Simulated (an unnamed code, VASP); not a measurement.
BP in VASP and in the unnamed code

File INCAR:

```
SYSTEM = BP
PREC     = Accurate       ! precision mode
ENCUT    = 420            ! plane-wave cutoff, eV
EDIFF    = 1E-6           ! SCF threshold, eV
ISMEAR   = 0              ! smearing method
SIGMA    = 0.04           ! smearing width, eV
LREAL    = .False.        ! projectors in reciprocal space
LASPH    = .True.         ! aspherical terms in the spheres
NELM     = 120            ! most SCF steps
ALGO     = Normal         ! electronic algorithm
ISIF     = 2              ! what is computed and relaxed
LWAVE    = .False.        ! write WAVECAR
LCHARG   = .False.        ! write CHGCAR
LDIPOL   = .True.       
IDIPOL   = 3            
DIPOL    = 0.5 0.5 0.647
GGA      = PE             ! functional
NBANDS   = 11             ! bands
GGA_COMPAT= .False.      
NELMDL   = -8
```

Contents of KPOINTS:

```
Automatic mesh
0
Gamma
  12 12 1
  0 0 0
```

File POSCAR:

```
BP
1.0
    3.2605965391      0.0000000000      0.0000000000
   -1.6302982695      2.8237594343      0.0000000000
    0.0000000000      0.0000000000     21.3200000000
B P
1 1
Direct
    0.3333333333      0.6666666667      0.6473487784
    0.0000000000      0.0000000000      0.6464627859
```

Input for the unnamed code:

```yaml
crystal:
  lattice:
    - [3.2605965391, 0.0, 0.0]
    - [-1.6302982695, 2.8237594343, 0.0]
    - [0.0, 0.0, 21.32]
  atoms:
    - { symbol: B, position: [0.3333333333, 0.6666666667, 0.6473487784] }
    - { symbol: P, position: [0.0, 0.0, 0.6464627859] }
basis:
  ecutwfc: 420
kpoints:
  mp_grid: { grid: [12, 12, 1] }
hamiltonian:
  xc: pbe
  pseudopotentials: { kind: paw, paw: { folder: soft_1 } }
scf:
  occupations: { method: gaussian, width: 0.04 }
  n_extra_bands: 6
  max_iter: 160
output:
  forces: true
  eigenvalues: true
  write_density: true
  write_potential: true
  elf: true
  volumetric_format: npy
efield:
  axis: 3
  dipole_correction: true
```

Alike in both runs: task single point; functional PBE; k mesh 12 × 12 × 1; occupations gaussian, width 0.04 eV; no spin polarisation.

```csv
,VASP,unnamed code
version,VASP 6.6.1,unnamed code
potentials or method,"VASP PAW PBE potentials, release 64 (B, P), cutoff 420 eV","scalar-relativistic, plane waves, PAW"
valence electrons in the cell,8,8
```

```tsv
	VASP	unnamed code	unnamed code less VASP
gap on the k mesh at the Fermi level (eV)	0.95	0.94	-0.012
least direct gap on the mesh (eV)	0.95	0.94	-0.012
rms of the force components (eV/Å)	0.031	0.031	+0.0001
```

Atom by atom the forces differ by 0.000 eV/Å (rms over components). The functional is the same, so the differences come from potentials, cutoffs and numerics. The unnamed code's warnings: xc potential rough in thin density.

How long it took:

- unnamed code: 2.3 s of wall time on 2 threads of an Intel Xeon Platinum 8375C (Ice Lake), started by `dft run input.yaml --threads 2 --pin off --max-ram 5120MiB --backend cpu --events-out ev --progress --plain --runs-dir out`.

Each run was timed once on a shared host, so it is rough. A run may also have computed things that aren't shown. The unnamed code was a development build.
